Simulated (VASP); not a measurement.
# SnTe (F-43m) in VASP: notebook

The runs below take SnTe through single point, with r2SCAN.

Everything below comes from runs of VASP 6.6.1. Logs are shortened: lines on timing, memory, paths and dates and some standing lists are left out, and cuts for length are marked.

### 1 The cell of the first run

It takes space group F-43m (No. 216, cubic). The conventional cell has a = 7.168 Å, b = 7.168 Å, c = 7.168 Å, α = 90.00°, β = 90.00°, γ = 90.00°. Within 4.1 Å of Sn (site symmetry -43m) lie 4 Te at 3.10 Å. Within 4.1 Å of Te (site symmetry -43m) lie 4 Sn at 3.10 Å.

### 2 Single point, r2SCAN

The input, POSCAR:

```
SnTe
1.0
    0.0000000000      3.5839840137      3.5839840137
    3.5839840137      0.0000000000      3.5839840137
    3.5839840137      3.5839840137      0.0000000000
Sn Te
1 1
Direct
    0.0000000000      0.0000000000      0.0000000000
    0.2500000000      0.2500000000      0.2500000000
```

The input, INCAR.step1:

```
ALGO     = Normal         # electronic algorithm
EDIFF    = 1E-4           # SCF threshold, eV
ENCUT    = 520            # plane-wave cutoff, eV
GGA      = PE             # functional
ISMEAR   = 0              # smearing method
LASPH    = True           # aspherical terms in the spheres
LCHARG   = False          # write CHGCAR
LREAL    = False          # projectors in reciprocal space
LWAVE    = True           # write WAVECAR
NBANDS   = 17             # bands
NELM     = 60             # most SCF steps
PREC     = Accurate       # precision mode
SIGMA    = 0.001          # smearing width, eV
```

The input, INCAR.step2:

```
ALGO     = Normal         # electronic algorithm
EDIFF    = 1E-7           # SCF threshold, eV
ENCUT    = 520            # plane-wave cutoff, eV
ISIF     = 2              # what is computed and relaxed
ISMEAR   = 0              # smearing method
ISTART   = 1            
LASPH    = True           # aspherical terms in the spheres
LCHARG   = False          # write CHGCAR
LMIXTAU  = True         
LREAL    = False          # projectors in reciprocal space
LWAVE    = False          # write WAVECAR
METAGGA  = R2SCAN         # meta-GGA
NBANDS   = 17             # bands
NELM     = 60             # most SCF steps
PREC     = Accurate       # precision mode
SIGMA    = 0.001          # smearing width, eV
```

The input, KPOINTS:

```
k-points
0
Gamma
  4 4 4
```

Potentials or basis: VASP PAW PBE potentials, release 64 (Sn_d, Te).

Command:

```
> cat potpaw_PBE.64/Sn_d/POTCAR potpaw_PBE.64/Te/POTCAR > POTCAR
> cp INCAR.step1 INCAR
> mpirun -np 1 vasp_std > vasp.out
> cp INCAR.step2 INCAR
> mpirun -np 1 vasp_std > vasp.out
```

OUTCAR:

```text
EDIFF = 1E-7
   ENCUT = 520
   ISIF = 2
   ISMEAR = 0
   ISTART = 1
   LASPH = True
   LREAL = False
   METAGGA = R2SCAN
   NELM = 60
   PREC = Accurate

 ion  position               nearest neighbor table
   1  0.000  0.000  0.000-   2 3.10   2 3.10   2 3.10   2 3.10
   2  0.250  0.250  0.250-   1 3.10   1 3.10   1 3.10   1 3.10

  LATTYP: Found a face centered cubic cell.
 ALAT       =     7.1679680274

  Lattice vectors:

 A1 = (   0.0000000000,   3.5839840137,   3.5839840137)
 A2 = (   3.5839840137,   0.0000000000,   3.5839840137)
 A3 = (   3.5839840137,   3.5839840137,   0.0000000000)

Analysis of symmetry for initial positions (statically):
=====================================================================
 Subroutine PRICEL returns:
 Original cell was already a primitive cell.

 Routine SETGRP: Setting up the symmetry group for a
 face centered cubic supercell.

 Subroutine GETGRP returns: Found 24 space group operations
 (whereof 24 operations were pure point group operations)
 out of a pool of 48 trial point group operations.

The static configuration has the point symmetry T_d .

Analysis of symmetry for dynamics (positions and initial velocities):
=====================================================================
 Subroutine PRICEL returns:
 Original cell was already a primitive cell.

 Routine SETGRP: Setting up the symmetry group for a
 face centered cubic supercell.

 Subroutine GETGRP returns: Found 24 space group operations
 (whereof 24 operations were pure point group operations)
 out of a pool of 48 trial point group operations.

The dynamic configuration has the point symmetry T_d .

 Subroutine INISYM returns: Found 24 space group operations
 (whereof 24 operations are pure point group operations),
 and found     1 'primitive' translations

----------------------------------------------------------------------------------------

                                     Primitive cell

  volume of cell :      92.0721

  direct lattice vectors                    reciprocal lattice vectors
     0.000000000  3.583984014  3.583984014    -0.139509551  0.139509551  0.139509551
     3.583984014  0.000000000  3.583984014     0.139509551 -0.139509551  0.139509551
     3.583984014  3.583984014  0.000000000     0.139509551  0.139509551 -0.139509551

  length of vectors
     5.068518800  5.068518800  5.068518800     0.241637630  0.241637630  0.241637630

  position of ions in fractional coordinates (direct lattice)
     0.000000000  0.000000000  0.000000000
     0.250000000  0.250000000  0.250000000

  ion indices of the primitive-cell ions
   primitive index   ion index
                 1           1
                 2           2

----------------------------------------------------------------------------------------

 KPOINTS: k-points

Automatic generation of k-mesh.
 Grid dimensions read from file:
 generate k-points for:    4    4    4

 Generating k-lattice:

  Cartesian coordinates                     Fractional coordinates (reciprocal lattice)
    -0.034877388  0.034877388  0.034877388     0.250000000  0.000000000  0.000000000
     0.034877388 -0.034877388  0.034877388     0.000000000  0.250000000  0.000000000
     0.034877388  0.034877388 -0.034877388     0.000000000  0.000000000  0.250000000

  Length of vectors
     0.060409408  0.060409408  0.060409408

  Shift w.r.t. Gamma in fractional coordinates (k-lattice)
     0.000000000  0.000000000  0.000000000

 Subroutine IBZKPT returns following result:
 ===========================================

 Found      8 irreducible k-points:

 Following reciprocal coordinates:
            Coordinates               Weight
  0.000000  0.000000  0.000000      1.000000
  0.250000  0.000000  0.000000      8.000000
  0.500000  0.000000  0.000000      4.000000
  0.250000  0.250000  0.000000      6.000000
  0.500000  0.250000  0.000000     24.000000
 -0.250000  0.250000  0.000000     12.000000
  0.500000  0.500000  0.000000      3.000000
 -0.250000  0.500000  0.250000      6.000000
   k-points           NKPTS =      8   k-points in BZ     NKDIM =      8   number of bands    NBANDS=     17
   number of dos      NEDOS =    301   number of ions     NIONS =      2
   total plane-waves  NPLWV =  64000
   dimension x,y,z NGX =    40 NGY =   40 NGZ =   40
   dimension x,y,z NGXF=    80 NGYF=   80 NGZF=   80
   ions per type =               1   1
   NGX,Y,Z   is equivalent  to a cutoff of  13.12, 13.12, 13.12 a.u.
   NGXF,Y,Z  is equivalent  to a cutoff of  26.24, 26.24, 26.24 a.u.
 SYSTEM =  unknown system
   PREC   = accura    normal or accurate (medium, high low for compatibility)
   ISTART =      1    job   : 0-new  1-cont  2-samecut
   ICHARG =      0    charge: 1-file 2-atom 10-const
   ISPIN  =      1    spin polarized calculation?
   LNONCOLLINEAR =      F non collinear calculations
   LSORBIT =      F    spin-orbit coupling
   LASPH  =      T    aspherical Exc in radial PAW
   ENCUT  =  520.0 eV  38.22 Ry    6.18 a.u.   9.42  9.42  9.42*2*pi/ulx,y,z
   NELM   =     60;   NELMIN=  2; NELMDL=  0     # of ELM steps
   EDIFF  = 0.1E-06   stopping-criterion for ELM
   LREAL  =      F    real-space projection
   EDIFFG = 0.1E-05   stopping-criterion for IOM
   NSW    =      0    number of steps for IOM
   IBRION =     -1    ionic relax: 0-MD 1-quasi-New 2-CG
   NFREE  =      0    steps in history (QN), initial steepest desc. (CG)
   ISIF   =      2    stress and relaxation
   ISYM   =      2    0-nonsym 1-usesym 2-fastsym
   POTIM  = 0.5000    time-step for ionic-motion
   TEBEG  =    0.0;   TEEND  =   0.0 temperature during run
   PSTRESS=    0.0 pullay stress
   NELECT =      20.0000    total number of electrons
   NUPDOWN=      -1.0000    fix difference up-down
   EMIN   =  10.00;   EMAX   =-10.00  energy-range for DOS
   EFERMI =   0.00;   METHOD = LEGACY
   ISMEAR =     0;   SIGMA  =   0.00  broadening in eV -4-tet -1-fermi 0-gaus
   EFERMI_NEDOS =   21; number of points for ismear=-14 and -15
   IALGO  =     38    algorithm
   IMIX   =      4    mixing-type and parameters
     AMIX     =   0.40;   BMIX     =  1.00
     AMIX_MAG =   1.60;   BMIX_MAG =  1.00
  volume/ion in A,a.u.               =      46.04       310.67
  Fermi-wavevector in a.u.,A,eV,Ry     =   0.984107  1.859692 13.176774  0.968466
  Thomas-Fermi vector in A             =   2.115314
   LORBIT       =      0    0 simple, 1 ext, 2 COOP (PROOUT), +10 PAW based schemes
   METAGGA = R2SCAN    functional components
   LHFCALC =     F    Hartree Fock is set to
   AEXX    =    0.0000 exact exchange contribution
   IVDW    =     0    specifies the selected vdW correction
   LEPSILON=     F    determine dielectric tensor
   LRPA    =     F    only Hartree local field effects (RPA)
 non-spin polarized calculation
 Gauss-broadening in eV      SIGMA  =   0.00
  energy-cutoff  :      520.00
  volume of cell :       92.07
 maximum number of plane-waves:      2493
 NGX is ok and might be reduce to    40
   NGX = 19   NGY = 19   NGZ = 19

 number of electron      20.0000005 magnetization

 Free energy of the ion-electron system (eV)
  ---------------------------------------------------
  ext. energy  EPLUGINS =         0.00000000
  ---------------------------------------------------
  free energy    TOTEN  =       -50.07884393 eV

  energy without entropy =      -50.07884393  energy(sigma->0) =      -50.07884393

 E-fermi :   3.3565     XC(G=0):  -8.0519

 val. band max:        3.3366547869   @ k =  -0.2500   0.5000   0.2500
 cond. band min:       3.4217645745   @ k =   0.5000   0.5000   0.0000
 fundamental gap:      0.0851097877
 Fermi energy:         3.3565155551

 k-point     1 :       0.0000    0.0000    0.0000
  band No.  band energies     occupation
      1     -19.2678      2.00000
      2     -19.2678      2.00000
      3     -19.2678      2.00000
      4     -19.2530      2.00000
      5     -19.2530      2.00000
      6      -8.9051      2.00000
[... 9 lines left out ...]
     16      10.0688      0.00000
     17      11.2265      0.00000

 k-point     2 :       0.2500    0.0000    0.0000
  band No.  band energies     occupation
      1     -19.2687      2.00000
      2     -19.2669      2.00000
      3     -19.2669      2.00000
      4     -19.2530      2.00000
      5     -19.2530      2.00000
      6      -8.6334      2.00000
[... 9 lines left out ...]
     16       9.4344      0.00000
     17      10.6891      0.00000

 k-point     3 :       0.5000    0.0000    0.0000
  band No.  band energies     occupation
      1     -19.2696      2.00000
      2     -19.2661      2.00000
      3     -19.2661      2.00000
      4     -19.2529      2.00000
      5     -19.2529      2.00000
      6      -8.2906      2.00000
[... 9 lines left out ...]
     16      10.5638      0.00000
     17      10.5638      0.00000

 k-point     4 :       0.2500    0.2500    0.0000
  band No.  band energies     occupation
      1     -19.2700      2.00000
      2     -19.2660      2.00000
      3     -19.2660      2.00000
      4     -19.2535      2.00000
      5     -19.2525      2.00000
      6      -8.5358      2.00000
[... 9 lines left out ...]
     16      10.7093      0.00000
     17      12.5619      0.00000

 k-point     5 :       0.5000    0.2500    0.0000
  band No.  band energies     occupation
      1     -19.2707      2.00000
      2     -19.2653      2.00000
      3     -19.2651      2.00000
      4     -19.2535      2.00000
      5     -19.2525      2.00000
      6      -8.1734      2.00000
[... 9 lines left out ...]
     16      10.8199      0.00000
     17      11.7140      0.00000

 k-point     6 :      -0.2500    0.2500    0.0000
  band No.  band energies     occupation
      1     -19.2697      2.00000
      2     -19.2660      2.00000
      3     -19.2658      2.00000
      4     -19.2530      2.00000
      5     -19.2530      2.00000
      6      -8.3018      2.00000
[... 9 lines left out ...]
     16      10.4691      0.00000
     17      11.8334      0.00000

 k-point     7 :       0.5000    0.5000    0.0000
  band No.  band energies     occupation
      1     -19.2722      2.00000
      2     -19.2642      2.00000
      3     -19.2642      2.00000
      4     -19.2540      2.00000
      5     -19.2520      2.00000
      6      -8.0363      2.00000
[... 9 lines left out ...]
     16      11.8544      0.00000
     17      11.8544      0.00000

 k-point     8 :      -0.2500    0.5000    0.2500
  band No.  band energies     occupation
      1     -19.2709      2.00000
      2     -19.2656      2.00000
      3     -19.2642      2.00000
      4     -19.2535      2.00000
      5     -19.2525      2.00000
      6      -8.0326      2.00000
[... 9 lines left out ...]
     16      11.5703      0.00000
     17      11.6499      0.00000

------------------------ aborting loop because EDIFF is reached ----------------------------------------

  FORCE on cell =-STRESS in cart. coord.  units (eV):
  Direction    XX          YY          ZZ          XY          YZ          ZX
  --------------------------------------------------------------------------------------
  -------------------------------------------------------------------------------------
  Total       -0.0671474     -0.0671474     -0.0671474      0.0000000      0.0000000      0.0000000
  in kB       -1.1684537     -1.1684537     -1.1684537      0.0000000      0.0000000      0.0000000
  external PRESSURE =      -1.1684537 kB  Pullay stress =       0.0000000 kB

 VOLUME and BASIS-vectors are now :
 -----------------------------------------------------------------------------
  energy-cutoff  :      520.00
  volume of cell :       92.07
      direct lattice vectors                 reciprocal lattice vectors
     0.000000000  3.583984014  3.583984014    -0.139509551  0.139509551  0.139509551
     3.583984014  0.000000000  3.583984014     0.139509551 -0.139509551  0.139509551
     3.583984014  3.583984014  0.000000000     0.139509551  0.139509551 -0.139509551

 POSITION                                       TOTAL-FORCE (eV/Angst)
 -----------------------------------------------------------------------------------
      0.00000      0.00000      0.00000        -0.000000      0.000000     -0.000000
      1.79199      1.79199      1.79199         0.000000     -0.000000      0.000000
 -----------------------------------------------------------------------------------
    total drift:                                0.000002      0.000002      0.000002

  FREE ENERGIE OF THE ION-ELECTRON SYSTEM (eV)
  ---------------------------------------------------
  free  energy   TOTEN  =       -50.0788439274 eV

  energy  without entropy=      -50.0788439274  energy(sigma->0) =      -50.07884393
```

It used 220 s of CPU time on 1 thread of AMD EPYC 7R13 Processor (Zen 3), with other jobs on the host.

Results:

| Item | Value |
| --- | --- |
| Free energy | -50.0788 eV |
| Pressure | -0.1 GPa |
| Band gap on the k mesh | 0.09 eV (least direct gap 0.87 eV) |

Caveat: the PAW data sets were made with another functional, which shifts forces and pressure a little; spin-orbit coupling is left out, which moves the levels of the heavy elements. A k mesh can miss the band edges.

[end of part 1 of 2]
